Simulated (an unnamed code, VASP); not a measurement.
## AlCrBN2: VASP beside the unnamed code

INCAR

```
SYSTEM = AlCrBN2
PREC = Accurate ; ENCUT = 600
EDIFF = 1E-7 ; ISMEAR = 0
SIGMA = 0.1 ; LREAL = .FALSE.
LASPH = .TRUE. ; NELM = 150
ALGO = Normal ; ISIF = 3
LWAVE = .FALSE. ; LCHARG = .FALSE.
ISPIN = 2 ; MAGMOM = 0 3 0 0 0
LORBIT = 11 ; LMAXMIX = 4
GGA = PE ; IBRION = 2
NSW = 90 ; EDIFFG = -0.04
```

KPOINTS

```
regular mesh
0
G
  6 6 4
  0 0 0
```

Contents of POSCAR:

```
AlCrBN2
1.0
    3.3442208700      0.0000000000      0.0000000000
    0.0000000000      3.3442208700      0.0000000000
    0.0000000000      0.0000000000      5.3772018700
Al Cr B N
1 1 1 2
Direct
    0.0000000000      0.0000000000      0.5000000000
    0.0000000000      0.0000000000      0.0000000000
    0.5000000000      0.5000000000      0.5000000000
    0.5000000000      0.5000000000      0.1649094400
    0.5000000000      0.5000000000      0.8350905600
```

Input for the unnamed code:

```yaml
crystal:
  lattice:
    - [3.34422087, 0.0, 0.0]
    - [0.0, 3.34422087, 0.0]
    - [0.0, 0.0, 5.37720187]
  atoms:
    - { symbol: Al, position: [0.0, 0.0, 0.5] }
    - { symbol: Cr, position: [0.0, 0.0, 0.0], spin: 3.0 }
    - { symbol: B, position: [0.5, 0.5, 0.5] }
    - { symbol: "N", position: [0.5, 0.5, 0.16490944] }
    - { symbol: "N", position: [0.5, 0.5, 0.83509056] }
basis:
  ecutwfc: 420
kpoints:
  mp_grid: { grid: [6, 6, 4] }
hamiltonian:
  xc: pbe
scf:
  occupations: { method: gaussian, width: 0.1 }
  lower_state_search: "off"
output:
  forces: true
  stress: true
  eigenvalues: true
  populations: true
magnetization:
  spin_polarized: true
relax:
  adjacent_minimum: "off"
  f_tol: 0.04
  max_steps: 70
  cell: { stress_tol: 0.4 }
```

Alike in both runs: task relaxation of cell and atoms; functional PBE; k mesh 6 × 6 × 4; occupations gaussian, width 0.1 eV; collinear spin.

|  | VASP | unnamed code |
| --- | --- | --- |
| version | VASP 6.6.1 | unnamed code |
| potentials or method | VASP PAW PBE potentials, release 64 (Al, Cr_pv, B, N) | scalar-relativistic, plane waves, PAW |
| plane-wave cutoff (eV) | 600 | 420 |
| valence electrons in the cell | 28 | 30 |

```csv
,VASP,unnamed code,unnamed code less VASP
"gap on the k mesh at the Fermi level, each at its own relaxed structure (eV)",none,none,-
net moment per atom (μB),0.11,0.11,-0.001
size of the moment on the site where the two differ most (μB),0.68,0.63,-0.048
relaxed volume (Å³/atom),8.83,8.86,+0.021
relaxed length of the cell vector where the two differ most in proportion (Å),5.401,5.407,+0.0059
```

Site moments also hang on the region over which each program counts them. A gap of «none» marks a metal or a gap that the smearing closes. VASP's potentials hold 28 valence electrons a cell and the unnamed code's 30, so a difference there can come from the potentials and not from the codes.

Noted on VASP's run: the volume moved by over 15 %.

Time and hardware:

- unnamed code: 21 s of wall time on 1 thread of an AMD EPYC 9R45 (Zen 5), started by `dft run input.yaml --threads 1 --pin off --max-ram 2560MiB --backend cpu --events-out ev --progress --plain --runs-dir out`.

Each time is that of a single run on a shared host, so it is rough. The unnamed code's time covers its whole relaxation, of 10 steps. The unnamed code was a development build. These times show the scale of the cost.
